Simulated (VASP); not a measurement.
Crystal: KHfO2.

```
K Hf O
1.0
     3.02894   -3.12417    0.00000
     3.02894    3.12417    0.00000
     0.00000    0.00000    5.71252
K Hf O
2 2 4
Direct
  0.87500 0.12500 0.29170
  0.12500 0.87500 0.79170
  0.65608 0.34392 0.78564
  0.34392 0.65608 0.28564
  0.35729 0.15599 0.10712
  0.64271 0.84401 0.60712
  0.15599 0.35729 0.60712
  0.84401 0.64271 0.10712
```

The cell was built from a structure type or drawn by symmetry, and may not be a known phase.

| Property | Result |
| --- | --- |
| Program | VASP 6.6.1 |
| Task | relaxation of cell and atoms |
| Functional | PBE |
| Potentials or basis | VASP PAW PBE potentials, release 64 (K_sv, Hf_pv, O) |
| Cutoff | 600 eV |
| k mesh | 4 × 4 × 4 |
| Occupations | gaussian, width 0.1 eV |
| Spin | no spin polarisation |

At the start: pressure -0.9 GPa; volume 13.51 Å³/atom.

Question: How do energy, volume and symmetry change on relaxing?

Answer: Over 54 steps the energy falls by 764.6 meV/atom and the volume is 21.45 Å³/atom (+58.7 %); space group Cmc2_1 (No. 36, to 0.1 Å) before, Cmcm (No. 63, to 0.1 Å).

Step by step:
| step | energy change (eV) | largest force (eV/Å) | pressure (GPa) | volume (Å³) |
| --- | --- | --- | --- | --- |
| 1 | 0.0000 | 2.5363 | -0.94 | 108.11 |
| 3 | -1.6974 | 2.9520 | 10.17 | 105.43 |
| 5 | -3.3889 | 2.1855 | 16.85 | 119.46 |
| 7 | -4.5834 | 1.0573 | 0.13 | 142.03 |
| 9 | -4.7388 | 1.0209 | -0.43 | 145.35 |
| 11 | -5.2251 | 1.8139 | 4.81 | 155.76 |
| 13 | -5.4718 | 1.3296 | 1.62 | 163.04 |
| 15 | -5.5696 | 0.9630 | -1.42 | 171.41 |
| 17 | -5.7564 | 0.5095 | -1.33 | 169.39 |
| 19 | -5.7832 | 0.4564 | -1.33 | 168.23 |
| 21 | -5.8376 | 0.3329 | 1.69 | 163.44 |
| 23 | -5.9027 | 0.3130 | 0.69 | 162.94 |
| 25 | -5.9187 | 0.2744 | 0.29 | 163.41 |
| 27 | -5.9789 | 0.6032 | -1.85 | 168.58 |
| 29 | -6.0079 | 0.4519 | -1.20 | 168.66 |
| 31 | -6.0341 | 0.2601 | 0.21 | 168.84 |
| 33 | -6.0490 | 0.1710 | 0.07 | 169.37 |
| 35 | -6.0615 | 0.1372 | -0.18 | 170.46 |
| 37 | -6.0769 | 0.1661 | -0.09 | 170.40 |
| 39 | -6.0861 | 0.1268 | 0.53 | 169.77 |
| 41 | -6.0899 | 0.1445 | -0.15 | 170.60 |
| 43 | -6.0987 | 0.1164 | -0.18 | 171.01 |
| 45 | -6.1072 | 0.0549 | 0.01 | 171.39 |
| 47 | -6.1112 | 0.0798 | -0.02 | 171.54 |
| 49 | -6.1129 | 0.0839 | -0.09 | 171.65 |
| 51 | -6.1160 | 0.0479 | -0.03 | 171.70 |
| 53 | -6.1167 | 0.0508 | 0.07 | 171.53 |
| 54 | -6.1170 | 0.0348 | 0.01 | 171.57 |

Final structure:
```cif
data_structure
_symmetry_space_group_name_H-M 'P 1'
_symmetry_Int_Tables_number 1
_cell_length_a 5.3438
_cell_length_b 5.3438
_cell_length_c 6.0580
_cell_angle_alpha 90.000
_cell_angle_beta 90.000
_cell_angle_gamma 97.365
_cell_volume 171.57
loop_
_atom_site_label
_atom_site_type_symbol
_atom_site_fract_x
_atom_site_fract_y
_atom_site_fract_z
_atom_site_occupancy
K1 K 0.91699 0.08301 0.32092 1
K2 K 0.08301 0.91699 0.82092 1
Hf1 Hf 0.53364 0.46636 0.82297 1
Hf2 Hf 0.46636 0.53364 0.32297 1
O1 O 0.31451 0.30686 0.07385 1
O2 O 0.68549 0.69314 0.57385 1
O3 O 0.30686 0.31451 0.57385 1
O4 O 0.69314 0.68549 0.07385 1
```

Caveat: the k points lie up to 0.30 Å⁻¹ apart in the final cell, too coarse for converged energies and pressures of a metal; the volume moved by over 15 % at a fixed basis, so the end points are rough.

The PBE cell relaxation behind this (8 atoms in its input) took 65 min of wall time on one MPI rank of Intel Xeon Platinum 8488C (Sapphire Rapids). The command was `mpirun -np 1 vasp_std > vasp.out`. The host was shared, so the time is rough.
